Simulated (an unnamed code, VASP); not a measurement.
## BP: VASP beside the unnamed code

```xyz
4
Lattice="3.0668 0.0000 0.0000 -1.5334 2.6559 0.0000 0.0000 0.0000 5.0789" Properties=species:S:1:pos:R:3 pbc="T T T"
B     0.0000    0.0000    0.0000
B     0.0000    0.0000    2.5394
P     0.0000    1.7706    1.2697
P     1.5334    0.8853    3.8092
```

Change from the starting cell: ordered vacancies on the anion sites of aluminium diboride (P6_3/mmc, No. 194).

Alike in both runs: functional PBE; k mesh 18 × 18 × 10; occupations gaussian, width 0.1 eV; no spin polarisation.

The unnamed code relaxed the structure, and its values are those at the end. VASP's run is a single point on that final structure, the one shown.

|  | VASP | unnamed code |
| --- | --- | --- |
| version | VASP 6.6.1 | unnamed code |
| potentials or method | VASP PAW PBE potentials, release 64 (B, P) | scalar-relativistic, plane waves, PAW |
| plane-wave cutoff (eV) | 500 | 420 |
| valence electrons in the cell | 16 | 16 |

```tsv
	VASP	unnamed code	unnamed code less VASP
gap on the k mesh at the Fermi level (eV)	none	none	-
pressure (GPa)	-0.2	0.0	+0.23
```

A gap of «none» marks a metal or a gap that the smearing closes. The functional is the same, so the differences come from potentials, cutoffs and numerics.

How long it took:

- unnamed code: 50 s of wall time on 1 thread of an Intel Xeon Platinum 8259CL (Skylake/Cascade Lake), started by `dft run input.yaml --threads 1 --pin off --max-ram 2048MiB --backend cpu --events-out ev --progress --plain --runs-dir out`.

Each time is that of a single run on a host shared with other jobs, which can slow it. The unnamed code's time covers its whole relaxation, of 6 steps. The unnamed code was a development build.
